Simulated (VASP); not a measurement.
# Si3N in VASP: single point with PBE+D3(BJ)

Aim: the single point of Si3N with PBE+D3(BJ).

Program: VASP 6.6.1. These are calculated values, not measurements. Logs are shortened: lines on timing, memory, paths and dates and some standing lists are left out, and cuts for length are marked.

## Step 1: The cell of the first run

The cell holds a slab with vacuum, 8 atoms: a = 3.816 Å, b = 3.816 Å, c = 25.791 Å, α = 90.00°, β = 90.00°, γ = 120.00°.

## Step 2: Single point, PBE+D3(BJ)

INCAR reads:

```
PREC     = Accurate       # precision mode
ENCUT    = 1000           # plane-wave cutoff, eV
EDIFF    = 1E-6           # SCF threshold, eV
ISMEAR   = 0              # smearing method
SIGMA    = 0.05           # smearing width, eV
LREAL    = F              # projectors in reciprocal space
LASPH    = T              # aspherical terms in the spheres
NELM     = 120            # most SCF steps
ALGO     = Normal         # electronic algorithm
ISIF     = 2              # what is computed and relaxed
LWAVE    = F              # write WAVECAR
LCHARG   = T              # write CHGCAR
LDIPOL   = T            
IDIPOL   = 3            
DIPOL    = 0.5 0.5 0.361
GGA      = PE             # functional
IVDW     = 12             # dispersion correction
LELF     = T              # ELF
LVHAR    = T            
LVACPOTAV= T            
NBANDS   = 27             # bands
GGA_COMPAT= F            
NELMDL   = -8
```

KPOINTS reads:

```
Automatic mesh
0
Gamma
  9 9 1
```

POSCAR reads:

```
Si3N
1.0
    3.8155170197      0.0000000000      0.0000000000
   -1.9077585099      3.3043346676      0.0000000000
    0.0000000000      0.0000000000     25.7913833664
Si N
6 2
Direct
    0.6666666667      0.3333333333      0.1550905565
    0.3333333333      0.6666666667      0.1859793801
    0.3333333333      0.6666666667      0.2774751471
    0.6666666667      0.3333333333      0.3070263804
    0.6666666667      0.3333333333      0.3997350368
    0.3333333333      0.6666666667      0.4261649408
    0.3333333333      1.1666666667      0.5463601221
    0.3333333333      1.1666666667      0.5890100252
```

Potentials or basis: VASP PAW PBE potentials, release 64 (Si, N_h).

The run is started by

```
$ cat potpaw_PBE.64/Si/POTCAR potpaw_PBE.64/N_h/POTCAR > POTCAR
$ mpirun -np 1 vasp_std > vasp.out
```

OUTCAR:

```text
PREC = Accurate
   ENCUT = 1000
   EDIFF = 1E-6
   ISMEAR = 0
   LREAL = F
   LASPH = T
   NELM = 120
   ISIF = 2
   GGA = PE
   IVDW = 12
   NELMDL = -8
 IVDW          = 12

 ion  position               nearest neighbor table
   1  0.667  0.333  0.155-   2 2.34   2 2.34   2 2.34
   2  0.333  0.667  0.186-   1 2.34   1 2.34   1 2.34   3 2.36
   3  0.333  0.667  0.277-   4 2.33   4 2.33   4 2.33   2 2.36
   4  0.667  0.333  0.307-   3 2.33   3 2.33   3 2.33   5 2.39
   5  0.667  0.333  0.400-   6 2.31   6 2.31   6 2.31   4 2.39
   6  0.333  0.667  0.426-   5 2.31   5 2.31   5 2.31
   7  0.333  0.167  0.546-   8 1.10
   8  0.333  0.167  0.589-   7 1.10

  LATTYP: Found a hexagonal cell.
 ALAT       =     3.8155170197
 C/A-ratio  =     6.7596038055

  Lattice vectors:

 A1 = (   3.8155170197,   0.0000000000,   0.0000000000)
 A2 = (  -1.9077585099,   3.3043346676,   0.0000000000)
 A3 = (   0.0000000000,   0.0000000000,  25.7913833664)

Analysis of symmetry for initial positions (statically):
=====================================================================
 Subroutine PRICEL returns:
 Original cell was already a primitive cell.

 Routine SETGRP: Setting up the symmetry group for a
 hexagonal supercell.

 Subroutine GETGRP returns: Found  2 space group operations
 (whereof  2 operations were pure point group operations)
 out of a pool of 24 trial point group operations.

The static configuration has the point symmetry C_1h.

Analysis of symmetry for dynamics (positions and initial velocities):
=====================================================================
 Subroutine PRICEL returns:
 Original cell was already a primitive cell.

 Routine SETGRP: Setting up the symmetry group for a
 hexagonal supercell.

 Subroutine GETGRP returns: Found  2 space group operations
 (whereof  2 operations were pure point group operations)
 out of a pool of 24 trial point group operations.

The dynamic configuration has the point symmetry C_1h.

 Subroutine INISYM returns: Found  2 space group operations
 (whereof  2 operations are pure point group operations),
 and found     1 'primitive' translations

----------------------------------------------------------------------------------------

                                     Primitive cell

  volume of cell :     325.1712

  direct lattice vectors                    reciprocal lattice vectors
     3.815517020  0.000000000  0.000000000     0.262087679  0.151316392  0.000000000
    -1.907758510  3.304334668  0.000000000     0.000000000  0.302632784  0.000000000
     0.000000000  0.000000000 25.791383366     0.000000000  0.000000000  0.038772639

  length of vectors
     3.815517020  3.815517020 25.791383366     0.302632784  0.302632784  0.038772639

  position of ions in fractional coordinates (direct lattice)
     0.666666667  0.333333333  0.155090556
     0.333333333  0.666666667  0.185979380
     0.333333333  0.666666667  0.277475147
     0.666666667  0.333333333  0.307026380
     0.666666667  0.333333333  0.399735037
     0.333333333  0.666666667  0.426164941
     0.333333333  0.166666667  0.546360122
     0.333333333  0.166666667  0.589010025

  ion indices of the primitive-cell ions
   primitive index   ion index
                 1           1
                 2           2
                 3           3
                 4           4
                 5           5
                 6           6
                 7           7
                 8           8

----------------------------------------------------------------------------------------

 KPOINTS: Automatic mesh

Automatic generation of k-mesh.
 Grid dimensions read from file:
 generate k-points for:    9    9    1

 Generating k-lattice:

  Cartesian coordinates                     Fractional coordinates (reciprocal lattice)
     0.029120853  0.016812932  0.000000000     0.111111111  0.000000000  0.000000000
     0.000000000  0.033625865  0.000000000     0.000000000  0.111111111  0.000000000
     0.000000000  0.000000000  0.038772639     0.000000000  0.000000000  1.000000000

  Length of vectors
     0.033625865  0.033625865  0.038772639

  Shift w.r.t. Gamma in fractional coordinates (k-lattice)
     0.000000000  0.000000000  0.000000000

 Subroutine IBZKPT returns following result:
 ===========================================

 Found     25 irreducible k-points:

 Following reciprocal coordinates:
            Coordinates               Weight
  0.000000  0.000000  0.000000      1.000000
  0.111111  0.000000  0.000000      2.000000
  0.000000  0.111111  0.000000      4.000000
  0.222222 -0.000000  0.000000      2.000000
  0.000000  0.222222  0.000000      4.000000
  0.333333  0.000000  0.000000      2.000000
[... 16 lines left out ...]
 -0.222222 -0.444444  0.000000      4.000000
  0.444444  0.333333  0.000000      4.000000
   k-points           NKPTS =     25   k-points in BZ     NKDIM =     25   number of bands    NBANDS=     27
   number of dos      NEDOS =    301   number of ions     NIONS =      8
   total plane-waves  NPLWV = 432000
   dimension x,y,z NGX =    40 NGY =   40 NGZ =  270
   dimension x,y,z NGXF=    80 NGYF=   80 NGZF=  540
   ions per type =               6   2
   NGX,Y,Z   is equivalent  to a cutoff of  17.43, 17.43, 17.40 a.u.
   NGXF,Y,Z  is equivalent  to a cutoff of  34.86, 34.86, 34.81 a.u.
 SYSTEM =  unknown system
   PREC   = accura    normal or accurate (medium, high low for compatibility)
   ISTART =      0    job   : 0-new  1-cont  2-samecut
   ICHARG =      2    charge: 1-file 2-atom 10-const
   ISPIN  =      1    spin polarized calculation?
   LNONCOLLINEAR =      F non collinear calculations
   LSORBIT =      F    spin-orbit coupling
   LASPH  =      T    aspherical Exc in radial PAW
   ENCUT  = 1000.0 eV  73.50 Ry    8.57 a.u.   9.84  9.84 66.50*2*pi/ulx,y,z
   NELM   =    120;   NELMIN=  2; NELMDL= -8     # of ELM steps
   EDIFF  = 0.1E-05   stopping-criterion for ELM
   LREAL  =      F    real-space projection
   EDIFFG = 0.1E-04   stopping-criterion for IOM
   NSW    =      0    number of steps for IOM
   IBRION =     -1    ionic relax: 0-MD 1-quasi-New 2-CG
   NFREE  =      0    steps in history (QN), initial steepest desc. (CG)
   ISIF   =      2    stress and relaxation
   ISYM   =      2    0-nonsym 1-usesym 2-fastsym
   POTIM  = 0.5000    time-step for ionic-motion
   TEBEG  =    0.0;   TEEND  =   0.0 temperature during run
   PSTRESS=    0.0 pullay stress
   NELECT =      34.0000    total number of electrons
   NUPDOWN=      -1.0000    fix difference up-down
   EMIN   =  10.00;   EMAX   =-10.00  energy-range for DOS
   EFERMI =   0.00;   METHOD = LEGACY
   ISMEAR =     0;   SIGMA  =   0.05  broadening in eV -4-tet -1-fermi 0-gaus
   EFERMI_NEDOS =   21; number of points for ismear=-14 and -15
   IALGO  =     38    algorithm
   IMIX   =      4    mixing-type and parameters
     AMIX     =   0.40;   BMIX     =  1.00
     AMIX_MAG =   1.60;   BMIX_MAG =  1.00
  volume/ion in A,a.u.               =      40.65       274.30
  Fermi-wavevector in a.u.,A,eV,Ry     =   0.771253  1.457458  8.093179  0.594832
  Thomas-Fermi vector in A             =   1.872632
   LORBIT       =      0    0 simple, 1 ext, 2 COOP (PROOUT), +10 PAW based schemes
   GGA     = PE    functional components
   LHFCALC =     F    Hartree Fock is set to
   AEXX    =    0.0000 exact exchange contribution
   IVDW    =    12    specifies the selected vdW correction
   LEPSILON=     F    determine dielectric tensor
   LRPA    =     F    only Hartree local field effects (RPA)
 non-spin polarized calculation
 Gauss-broadening in eV      SIGMA  =   0.05
  energy-cutoff  :     1000.00
  volume of cell :      325.17
 maximum number of plane-waves:     23397
   NGX = 19   NGY = 19   NGZ =133

 dipolmoment           0.000000      0.000000      0.059641 electrons x Angstroem

 number of electron      34.0000000 magnetization

 dipolmoment           0.000000      0.000000     -0.009796 electrons x Angstroem

 Free energy of the ion-electron system (eV)
  ---------------------------------------------------
  ext. energy  EPLUGINS =         0.00000000
  ---------------------------------------------------
  free energy    TOTEN  =       -46.86753488 eV

  energy without entropy =      -46.86466857  energy(sigma->0) =      -46.86610172

 E-fermi :  -0.2069     XC(G=0):  -4.9120

 val. band max:       -0.2294493475   @ k =   0.0000   0.0000   0.0000
 cond. band min:      -0.1206145241   @ k =  -0.1111   0.3333   0.0000
 fundamental gap:      0.1088348234
 Fermi energy:        -0.2068692379

 k-point     1 :       0.0000    0.0000    0.0000
  band No.  band energies     occupation
      1     -24.2438      2.00000
      2     -12.0626      2.00000
      3     -11.2558      2.00000
      4     -10.3225      2.00000
      5      -9.6126      2.00000
      6      -7.3633      2.00000
[... 19 lines left out ...]
     26       3.1368      0.00000
     27       3.1413      0.00000

 k-point     2 :       0.1111    0.0000    0.0000
  band No.  band energies     occupation
      1     -24.2395      2.00000
      2     -11.9174      2.00000
      3     -11.1107      2.00000
      4     -10.1764      2.00000
      5      -9.5926      2.00000
      6      -7.4414      2.00000
[... 19 lines left out ...]
     26       3.5789      0.00000
     27       3.6595      0.00000

 k-point     3 :       0.0000    0.1111    0.0000
  band No.  band energies     occupation
      1     -24.2394      2.00000
      2     -11.9174      2.00000
      3     -11.1106      2.00000
      4     -10.1762      2.00000
      5      -9.5925      2.00000
      6      -7.4408      2.00000
[... 19 lines left out ...]
     26       3.5723      0.00000
     27       3.6570      0.00000

 k-point     4 :       0.2222   -0.0000    0.0000
  band No.  band energies     occupation
      1     -24.2284      2.00000
      2     -11.4891      2.00000
      3     -10.6835      2.00000
      4      -9.7559      2.00000
      5      -9.5290      2.00000
      6      -7.6110      2.00000
[... 19 lines left out ...]
     26       4.0799      0.00000
     27       4.6981      0.00000
[... 516 lines left out ...]
      4      -8.9242      2.00000
      5      -7.9314      2.00000
      6      -7.8059      2.00000
[... 19 lines left out ...]
     26       4.2816      0.00000
     27       5.0169      0.00000

 k-point    23 :      -0.2222   -0.4444    0.0000
  band No.  band energies     occupation
      1     -24.2038      2.00000
      2      -9.6401      2.00000
      3      -9.4562      2.00000
      4      -8.9275      2.00000
      5      -7.9475      2.00000
      6      -7.7879      2.00000
[... 19 lines left out ...]
     26       4.2775      0.00000
     27       5.0144      0.00000

 k-point    24 :       0.4444    0.3333    0.0000
  band No.  band energies     occupation
      1     -24.2038      2.00000
      2      -9.6418      2.00000
      3      -9.4568      2.00000
      4      -8.9260      2.00000
      5      -7.9426      2.00000
      6      -7.7926      2.00000
[... 19 lines left out ...]
     26       4.2860      0.00000
     27       5.0146      0.00000

 [... further k-points ...]

------------------------ aborting loop because EDIFF is reached ----------------------------------------

 Edisp (eV)   -1.80903

 E8    (eV) :    -0.7497

  FORCE on cell =-STRESS in cart. coord.  units (eV):
  Direction    XX          YY          ZZ          XY          YZ          ZX
  --------------------------------------------------------------------------------------
  -------------------------------------------------------------------------------------
  Total       0.62184     0.65977     0.33309    -0.03285    -0.02856    -0.04946
  in kB       3.06393     3.25083     1.64119    -0.16186    -0.14070    -0.24370
  external pressure =        2.65 kB  Pullay stress =        0.00 kB

 VOLUME and BASIS-vectors are now :
 -----------------------------------------------------------------------------
  energy-cutoff  :     1000.00
  volume of cell :      325.17
      direct lattice vectors                 reciprocal lattice vectors
     3.815517020  0.000000000  0.000000000     0.262087679  0.151316392  0.000000000
    -1.907758510  3.304334668  0.000000000     0.000000000  0.302632784  0.000000000
     0.000000000  0.000000000 25.791383366     0.000000000  0.000000000  0.038772639

 POSITION                                       TOTAL-FORCE (eV/Angst)
 -----------------------------------------------------------------------------------
      1.90776      1.10144      4.00000         0.009830      0.005675      0.477028
     -0.00000      2.20289      4.79667         0.004518      0.002609     -0.579157
     -0.00000      2.20289      7.15647        -0.007139     -0.004122      0.115213
      1.90776      1.10144      7.91864        -0.011393     -0.006578      0.010428
      1.90776      1.10144     10.30972        -0.008635     -0.004985      0.005861
     -0.00000      2.20289     10.99138         0.020319      0.011731     -0.032820
      0.95388      0.55072     14.09138        -0.009979     -0.005761     -0.517179
      0.95388      0.55072     15.19138         0.002478      0.001431      0.520626
 -----------------------------------------------------------------------------------
    total drift:                                0.000030      0.000017      0.000075

  FREE ENERGIE OF THE ION-ELECTRON SYSTEM (eV)
  ---------------------------------------------------
  free  energy   TOTEN  =       -48.6765615382 eV

  energy  without entropy=      -48.6736952282  energy(sigma->0) =      -48.67512838

 vacuum level on the upper side and lower side of the slab         4.425         4.566
```

Run time: 23 min. Hardware: 1 thread of Intel Xeon Platinum 8175M at 2.50GHz (Skylake/Cascade Lake), shared host; peak memory 1.1 GiB.

Results:

```yaml
Free_energy: -48.6766 eV
Largest_force: 0.579 eV/Å
Band_gap_on_the_k_mesh: zero (bands 17 and 18 overlap by 0.08 eV)
Dispersion_energy_per_atom: -0.226 eV
```

Forces on the atoms (eV/Å):
```
Si   0.010  0.006  0.477
Si   0.005  0.003 -0.579
Si  -0.007 -0.004  0.115
Si  -0.011 -0.007  0.010
Si  -0.009 -0.005  0.006
Si   0.020  0.012 -0.033
N   -0.010 -0.006 -0.517
N    0.002  0.001  0.521
```

Levels at points of the mesh, in eV from the Fermi level:
```tsv
k point	band 13	band 14	band 15	band 16	band 17	band 18	band 19	band 20	band 21	band 22
(0.00, 0.00, 0.00)	-0.67	-0.65	-0.65	-0.02	-0.02	0.89	1.48	2.53	2.55	2.62
```

The gap in the log of VASP goes by the Fermi energy; the results here count the filled bands.